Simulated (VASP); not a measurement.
# Co (Fm-3m) in VASP: notebook

Co is run at these levels: RPBE; tasks: single point.

All numbers are computed with VASP 6.6.1; they aren't measurements. Logs are shortened: lines on timing, memory, paths and dates and some standing lists are left out, and cuts for length are marked.

## 1. The cell of the first run

Symmetry: Fm-3m, No. 225, cubic system. Conventional cell: a = 3.340 Å, b = 3.340 Å, c = 3.340 Å, α = 90.00°, β = 90.00°, γ = 90.00°. Co (site symmetry m-3m) has 12 Co at 2.36 Å within 3.1 Å.

## 2. Single point, RPBE (volume scaled by 0.88)

Contents of INCAR:

```
SYSTEM = Co
PREC = Accurate
ENCUT = 600
EDIFF = 1E-6
ISMEAR = -1
SIGMA = 0.1
LREAL = .FALSE.
LASPH = .TRUE.
NELM = 120
ALGO = Normal
ISIF = 2
LWAVE = .FALSE.
LCHARG = .FALSE.
GGA = RP
NBANDS = 10
GGA_COMPAT = .FALSE.
```

Contents of KPOINTS:

```
Automatic mesh
0
G
  17 17 17
  0 0 0
```

Contents of POSCAR:

```
Co
1.0
    0.0000000000      1.6700795868      1.6700795868
    1.6700795868      0.0000000000      1.6700795868
    1.6700795868      1.6700795868      0.0000000000
Co
1
Direct
    0.0000000000      0.0000000000      0.0000000000
```

Potentials or basis: VASP PAW PBE potentials, release 64 (Co).

On the command line:

```bash
$ cat potpaw_PBE.64/Co/POTCAR > POTCAR
$ mpirun -np 1 vasp_std > vasp.out
```

OUTCAR:

```text
SYSTEM = Co
   PREC = Accurate
   ENCUT = 600
   EDIFF = 1E-6
   ISMEAR = -1
   LREAL = .FALSE.
   LASPH = .TRUE.
   NELM = 120
   ISIF = 2
   GGA = RP

 ion  position               nearest neighbor table
   1  0.000  0.000  0.000-

  LATTYP: Found a face centered cubic cell.
 ALAT       =     3.3401591736

  Lattice vectors:

 A1 = (   0.0000000000,   1.6700795868,   1.6700795868)
 A2 = (   1.6700795868,   0.0000000000,   1.6700795868)
 A3 = (   1.6700795868,   1.6700795868,   0.0000000000)

Analysis of symmetry for initial positions (statically):
=====================================================================
 Subroutine PRICEL returns:
 Original cell was already a primitive cell.

 Routine SETGRP: Setting up the symmetry group for a
 face centered cubic supercell.

 Subroutine GETGRP returns: Found 48 space group operations
 (whereof 48 operations were pure point group operations)
 out of a pool of 48 trial point group operations.

The static configuration has the point symmetry O_h .

Analysis of symmetry for dynamics (positions and initial velocities):
=====================================================================
 Subroutine PRICEL returns:
 Original cell was already a primitive cell.

 Routine SETGRP: Setting up the symmetry group for a
 face centered cubic supercell.

 Subroutine GETGRP returns: Found 48 space group operations
 (whereof 48 operations were pure point group operations)
 out of a pool of 48 trial point group operations.

The dynamic configuration has the point symmetry O_h .

 Subroutine INISYM returns: Found 48 space group operations
 (whereof 48 operations are pure point group operations),
 and found     1 'primitive' translations

----------------------------------------------------------------------------------------

                                     Primitive cell

  volume of cell :       9.3163

  direct lattice vectors                    reciprocal lattice vectors
     0.000000000  1.670079587  1.670079587    -0.299386930  0.299386930  0.299386930
     1.670079587  0.000000000  1.670079587     0.299386930 -0.299386930  0.299386930
     1.670079587  1.670079587  0.000000000     0.299386930  0.299386930 -0.299386930

  length of vectors
     2.361849202  2.361849202  2.361849202     0.518553374  0.518553374  0.518553374

  position of ions in fractional coordinates (direct lattice)
     0.000000000  0.000000000  0.000000000

  ion indices of the primitive-cell ions
   primitive index   ion index
                 1           1

----------------------------------------------------------------------------------------

 KPOINTS: Automatic mesh

Automatic generation of k-mesh.
 Grid dimensions read from file:
 generate k-points for:   17   17   17

 Generating k-lattice:

  Cartesian coordinates                     Fractional coordinates (reciprocal lattice)
    -0.017610996  0.017610996  0.017610996     0.058823529  0.000000000  0.000000000
     0.017610996 -0.017610996  0.017610996     0.000000000  0.058823529  0.000000000
     0.017610996  0.017610996 -0.017610996     0.000000000  0.000000000  0.058823529

  Length of vectors
     0.030503140  0.030503140  0.030503140

  Shift w.r.t. Gamma in fractional coordinates (k-lattice)
     0.000000000  0.000000000  0.000000000

 Subroutine IBZKPT returns following result:
 ===========================================

 Found    165 irreducible k-points:

 Following reciprocal coordinates:
            Coordinates               Weight
  0.000000  0.000000  0.000000      1.000000
  0.058824  0.000000  0.000000      8.000000
  0.117647  0.000000  0.000000      8.000000
  0.176471  0.000000  0.000000      8.000000
  0.235294  0.000000  0.000000      8.000000
  0.294118  0.000000  0.000000      8.000000
[... 16 lines left out ...]
 -0.176471  0.058824  0.000000     24.000000
 -0.117647  0.058824  0.000000     24.000000
 [... further k-points ...]
   k-points           NKPTS =    165   k-points in BZ     NKDIM =    165   number of bands    NBANDS=     10
   number of dos      NEDOS =    301   number of ions     NIONS =      1
   total plane-waves  NPLWV =   8000
   dimension x,y,z NGX =    20 NGY =   20 NGZ =   20
   dimension x,y,z NGXF=    40 NGYF=   40 NGZF=   40
   ions per type =               1
   NGX,Y,Z   is equivalent  to a cutoff of  14.08, 14.08, 14.08 a.u.
   NGXF,Y,Z  is equivalent  to a cutoff of  28.16, 28.16, 28.16 a.u.
 SYSTEM =  Co
   PREC   = accura    normal or accurate (medium, high low for compatibility)
   ISTART =      0    job   : 0-new  1-cont  2-samecut
   ICHARG =      2    charge: 1-file 2-atom 10-const
   ISPIN  =      1    spin polarized calculation?
   LNONCOLLINEAR =      F non collinear calculations
   LSORBIT =      F    spin-orbit coupling
   LASPH  =      T    aspherical Exc in radial PAW
   ENCUT  =  600.0 eV  44.10 Ry    6.64 a.u.   4.72  4.72  4.72*2*pi/ulx,y,z
   NELM   =    120;   NELMIN=  2; NELMDL= -5     # of ELM steps
   EDIFF  = 0.1E-05   stopping-criterion for ELM
   LREAL  =      F    real-space projection
   EDIFFG = 0.1E-04   stopping-criterion for IOM
   NSW    =      0    number of steps for IOM
   IBRION =     -1    ionic relax: 0-MD 1-quasi-New 2-CG
   NFREE  =      0    steps in history (QN), initial steepest desc. (CG)
   ISIF   =      2    stress and relaxation
   ISYM   =      2    0-nonsym 1-usesym 2-fastsym
   POTIM  = 0.5000    time-step for ionic-motion
   TEBEG  =    0.0;   TEEND  =   0.0 temperature during run
   PSTRESS=    0.0 pullay stress
   NELECT =       9.0000    total number of electrons
   NUPDOWN=      -1.0000    fix difference up-down
   EMIN   =  10.00;   EMAX   =-10.00  energy-range for DOS
   EFERMI =   0.00;   METHOD = LEGACY
   ISMEAR =    -1;   SIGMA  =   0.10  broadening in eV -4-tet -1-fermi 0-gaus
   EFERMI_NEDOS =   21; number of points for ismear=-14 and -15
   IALGO  =     38    algorithm
   IMIX   =      4    mixing-type and parameters
     AMIX     =   0.40;   BMIX     =  1.00
     AMIX_MAG =   1.60;   BMIX_MAG =  1.00
  volume/ion in A,a.u.               =       9.32        62.87
  Fermi-wavevector in a.u.,A,eV,Ry     =   1.618360  3.058257 35.634876  2.619089
  Thomas-Fermi vector in A             =   2.712636
   LORBIT       =      0    0 simple, 1 ext, 2 COOP (PROOUT), +10 PAW based schemes
   GGA     = RP    functional components
   LHFCALC =     F    Hartree Fock is set to
   AEXX    =    0.0000 exact exchange contribution
   IVDW    =     0    specifies the selected vdW correction
   LEPSILON=     F    determine dielectric tensor
   LRPA    =     F    only Hartree local field effects (RPA)
 non-spin polarized calculation
  energy-cutoff  :      600.00
  volume of cell :        9.32
 maximum number of plane-waves:       331
   NGX =  9   NGY =  9   NGZ =  9

 number of electron       8.9999998 magnetization

 Free energy of the ion-electron system (eV)
  ---------------------------------------------------
  ext. energy  EPLUGINS =         0.00000000
  ---------------------------------------------------
  free energy    TOTEN  =        -6.18387512 eV

  energy without entropy =       -6.11857465  energy(sigma->0) =       -6.15122488

 E-fermi :  12.6787     XC(G=0): -14.2467

 val. band max:       12.6676694878   @ k =   0.2941   0.2941   0.0000
 cond. band min:      12.6827411595   @ k =  -0.2941   0.3529   0.0588
 fundamental gap:      0.0150716717
 Fermi energy:        12.6787300017

 k-point     1 :       0.0000    0.0000    0.0000
  band No.  band energies     occupation
      1       2.8947      2.00000
      2      10.4610      2.00000
      3      10.4610      2.00000
      4      10.4610      2.00000
      5      12.0208      1.99723
      6      12.0208      1.99723
      7      36.9480      0.00000
      8      42.7557      0.00000
      9      42.7557      0.00000
     10      42.7557      0.00000

 k-point     2 :       0.0588    0.0000    0.0000
  band No.  band energies     occupation
      1       3.0501      2.00000
      2      10.4056      2.00000
      3      10.5043      2.00000
      4      10.5043      2.00000
      5      12.0001      1.99775
      6      12.0001      1.99775
      7      36.7848      0.00000
      8      41.0107      0.00000
      9      42.6011      0.00000
     10      42.6011      0.00000

 k-point     3 :       0.1176    0.0000    0.0000
  band No.  band energies     occupation
      1       3.5059      2.00000
      2      10.2578      2.00000
      3      10.6143      2.00000
      4      10.6143      2.00000
      5      11.9581      1.99852
      6      11.9581      1.99852
      7      35.7059      0.00000
      8      38.9698      0.00000
      9      42.2532      0.00000
     10      42.2532      0.00000

 k-point     4 :       0.1765    0.0000    0.0000
  band No.  band energies     occupation
      1       4.2260      2.00000
      2      10.0720      2.00000
      3      10.7257      2.00000
      4      10.7257      2.00000
      5      11.9604      1.99848
      6      11.9604      1.99848
      7      33.1800      0.00000
      8      38.1549      0.00000
      9      41.8751      0.00000
     10      41.8751      0.00000

 k-point     5 :       0.2353    0.0000    0.0000
  band No.  band energies     occupation
      1       5.1316      2.00000
      2       9.9440      2.00000
      3      10.7493      2.00000
      4      10.7493      2.00000
      5      12.0913      1.99439
      6      12.0913      1.99439
      7      30.2406      0.00000
      8      37.5798      0.00000
      9      41.5417      0.00000
     10      41.5417      0.00000

 k-point     6 :       0.2941    0.0000    0.0000
  band No.  band energies     occupation
      1       6.0599      2.00000
      2      10.0344      2.00000
      3      10.6697      2.00000
      4      10.6697      2.00000
      5      12.3523      1.92634
      6      12.3523      1.92634
      7      27.3549      0.00000
      8      36.9218      0.00000
      9      41.2702      0.00000
     10      41.2702      0.00000

 k-point     7 :       0.3529    0.0000    0.0000
  band No.  band energies     occupation
      1       6.7528      2.00000
      2      10.5486      2.00000
      3      10.5486      2.00000
      4      10.5544      2.00000
      5      12.6565      1.11089
      6      12.6565      1.11089
      7      24.6903      0.00000
      8      36.2800      0.00000
      9      41.0565      0.00000
     10      41.0565      0.00000

 k-point     8 :       0.4118    0.0000    0.0000
  band No.  band energies     occupation
      1       7.0829      2.00000
      2      10.4420      2.00000
      3      10.4420      2.00000
      4      11.4821      1.99999
      5      12.9142      0.17337
      6      12.9142      0.17337
      7      22.4445      0.00000
      8      35.7845      0.00000
      9      40.8972      0.00000
     10      40.8972      0.00000

 k-point     9 :       0.4706    0.0000    0.0000
  band No.  band energies     occupation
      1       7.1848      2.00000
      2      10.3817      2.00000
      3      10.3817      2.00000
      4      12.3024      1.95465
      5      13.0607      0.04294
      6      13.0607      0.04294
      7      21.0230      0.00000
      8      35.5180      0.00000
      9      40.8056      0.00000
     10      40.8056      0.00000
[... 118 lines left out ...]
 k-point    19 :      -0.4118    0.0588    0.0000
  band No.  band energies     occupation
      1       7.2355      2.00000
      2      10.3339      2.00000
      3      10.4758      2.00000
      4      11.3935      1.99999
      5      12.8811      0.23337
      6      13.5857      0.00023
      7      21.8885      0.00000
      8      35.1827      0.00000
      9      39.1830      0.00000
     10      40.8286      0.00000

 k-point    20 :      -0.3529    0.0588    0.0000
  band No.  band energies     occupation
      1       7.0076      2.00000
      2      10.4418      2.00000
      3      10.5647      2.00000
      4      10.6304      2.00000
      5      12.5934      1.40243
      6      13.1735      0.01409
      7      23.9487      0.00000
      8      35.4529      0.00000
      9      39.3166      0.00000
     10      42.1003      0.00000

 k-point    21 :      -0.2941    0.0588    0.0000
  band No.  band energies     occupation
      1       6.4434      2.00000
      2      10.0336      2.00000
      3      10.5869      2.00000
      4      10.6895      2.00000
      5      12.2503      1.97281
      6      12.7923      0.48609
      7      26.5176      0.00000
      8      35.8581      0.00000
      9      39.7650      0.00000
     10      43.4108      0.00000

 k-point    22 :      -0.2353    0.0588    0.0000
  band No.  band energies     occupation
      1       5.5689      2.00000
      2       9.8583      2.00000
      3      10.7096      2.00000
      4      10.8011      2.00000
      5      11.9391      1.99877
      6      12.4521      1.81203
      7      29.3536      0.00000
      8      36.3394      0.00000
      9      40.3986      0.00000
     10      43.5303      0.00000

 k-point    23 :      -0.1765    0.0588    0.0000
  band No.  band energies     occupation
      1       4.6382      2.00000
      2       9.9481      2.00000
      3      10.7582      2.00000
      4      10.8118      2.00000
      5      11.7759      1.99976
      6      12.2027      1.98302
      7      32.3025      0.00000
      8      36.8710      0.00000
      9      40.9580      0.00000
     10      43.5905      0.00000

 k-point    24 :      -0.1176    0.0588    0.0000
  band No.  band energies     occupation
      1       3.8505      2.00000
      2      10.1319      2.00000
      3      10.6968      2.00000
      4      10.7020      2.00000
      5      11.8003      1.99969
      6      12.0792      1.99503
      7      35.0291      0.00000
      8      37.6353      0.00000
      9      41.2232      0.00000
     10      43.5896      0.00000

 [... further k-points ...]
[... 5 lines left out ...]
  --------------------------------------------------------------------------------------
  -------------------------------------------------------------------------------------
  Total        2.2464395      2.2464395      2.2464395     -0.0000000     -0.0000000      0.0000000
  in kB      386.3347876    386.3347876    386.3347876     -0.0000000     -0.0000000      0.0000000
  external PRESSURE =     386.3347876 kB  Pullay stress =       0.0000000 kB

 VOLUME and BASIS-vectors are now :
 -----------------------------------------------------------------------------
  energy-cutoff  :      600.00
  volume of cell :        9.32
      direct lattice vectors                 reciprocal lattice vectors
     0.000000000  1.670079587  1.670079587    -0.299386930  0.299386930  0.299386930
     1.670079587  0.000000000  1.670079587     0.299386930 -0.299386930  0.299386930
     1.670079587  1.670079587  0.000000000     0.299386930  0.299386930 -0.299386930

 POSITION                                       TOTAL-FORCE (eV/Angst)
 -----------------------------------------------------------------------------------
      0.00000      0.00000      0.00000        -0.000000     -0.000000     -0.000000
 -----------------------------------------------------------------------------------
    total drift:                                0.000000     -0.000000      0.000000

  FREE ENERGIE OF THE ION-ELECTRON SYSTEM (eV)
  ---------------------------------------------------
  free  energy   TOTEN  =        -6.1838751178 eV

  energy  without entropy=       -6.1185746520  energy(sigma->0) =       -6.15122488
```

It took 20 s on 1 thread of Intel Xeon 8259CL, shared host; peak memory 0.14 GiB.

Results:

| Quantity | Value |
| --- | --- |
| Free energy | -6.1839 eV |
| Pressure | 38.6 GPa |

Levels at points of the mesh, in eV from the Fermi level:
```tsv
k point	band 1	band 2	band 3	band 4	band 5	band 6	band 7	band 8
(0.00, 0.00, 0.00)	-9.78	-2.22	-2.22	-2.22	-0.66	-0.66	24.27	30.08
```

Caveat: the PAW data sets were made with another functional, which shifts forces and pressure a little; the run has no spin polarisation. Spin polarisation is off, so any magnetic state and its effect on volume and gap are missing.

## 3. Single point, RPBE (volume scaled by 0.92)

Contents of INCAR:

```
SYSTEM = Co
ALGO = Normal
EDIFF = 1E-6
ENCUT = 600
GGA = RP
GGA_COMPAT = .False.
ISIF = 2
ISMEAR = -1
LASPH = .True.
LCHARG = .False.
LREAL = .False.
LWAVE = .False.
NBANDS = 10
NELM = 120
PREC = Accurate
SIGMA = 0.1
```

Contents of KPOINTS:

```
k-points
0
Gamma
  17 17 17
  0 0 0
```

Contents of POSCAR:

```
Co
1.0
    0.0000000000      1.6950098232      1.6950098232
    1.6950098232      0.0000000000      1.6950098232
    1.6950098232      1.6950098232      0.0000000000
Co
1
Direct
    0.0000000000      0.0000000000      0.0000000000
```

Potentials or basis: VASP PAW PBE potentials, release 64 (Co).

On the command line:

```bash
$ cat potpaw_PBE.64/Co/POTCAR > POTCAR
$ mpirun -np 1 vasp_std > vasp.out
```

It took 21 s on 1 thread of Intel Xeon 8259CL, shared host; peak memory 0.14 GiB.

It converged, with:

| Property | Result |
| --- | --- |
| Free energy | -6.2638 eV |
| Pressure | 22.4 GPa |

Levels at points of the mesh, in eV from the Fermi level:
| k point | band 2 | band 3 | band 4 | band 5 | band 6 | band 7 |
| --- | --- | --- | --- | --- | --- | --- |
| (0.00, 0.00, 0.00) | -2.07 | -2.07 | -2.07 | -0.62 | -0.62 | 23.93 |

Caveat: the PAW data sets were made with another functional, which shifts forces and pressure a little; the run has no spin polarisation.

## 4. Single point, RPBE (volume scaled by 0.96)

Contents of INCAR:

```
SYSTEM = Co
  ALGO = Normal
  EDIFF = 1E-6
  ENCUT = 600
  GGA = RP
  GGA_COMPAT = .False.
  ISIF = 2
  ISMEAR = -1
  LASPH = .True.
  LCHARG = .False.
  LREAL = .False.
  LWAVE = .False.
  NBANDS = 10
  NELM = 120
  PREC = Accurate
  SIGMA = 0.1
```

KPOINTS is that of step 3.

Contents of POSCAR:

```
Co
1.0
    0.0000000000      1.7192275212      1.7192275212
    1.7192275212      0.0000000000      1.7192275212
    1.7192275212      1.7192275212      0.0000000000
Co
1
Direct
    0.0000000000      0.0000000000      0.0000000000
```

On the command line:

```bash
$ cat potpaw_PBE.64/Co/POTCAR > POTCAR
$ mpirun -np 1 vasp_std > vasp.out
```

Run time: 24 s. Hardware: 1 thread of Intel Xeon 8259CL, shared host; peak memory 0.14 GiB.

Results (log left out):

- Free energy: -6.3056 eV
- Pressure: 9.6 GPa

Levels at points of the mesh, in eV from the Fermi level:
```tsv
k point	band 1	band 2	band 3	band 4	band 5	band 6	band 7	band 8	band 9
(0.00, 0.00, 0.00)	-9.18	-1.94	-1.94	-1.94	-0.58	-0.58	23.61	28.75	28.75
```

Caveat: the PAW data sets were made with another functional, which shifts forces and pressure a little; the run has no spin polarisation. Spin polarisation is off, so any magnetic state and its effect on volume and gap are missing.

## 5. Overview

```tsv
cell	gap on the mesh (eV)	pressure (GPa)
a = 2.362 Å, angles 60.0°, 1 atom	none	38.6
a = 2.397 Å, angles 60.0°, 1 atom	none	22.4
a = 2.431 Å, angles 60.0°, 1 atom	none	9.6
```

Alike in all rows: task single point; level RPBE; potentials or basis VASP PAW PBE potentials, release 64 (Co); no spin polarisation; k mesh 17 × 17 × 17; cutoff (eV) 600; smearing fermi-dirac 0.1 eV.

Caveats: the PAW data sets were made with another functional, which shifts forces and pressure a little; the run has no spin polarisation.

Absolute energies hang on the potentials; compare differences alone.
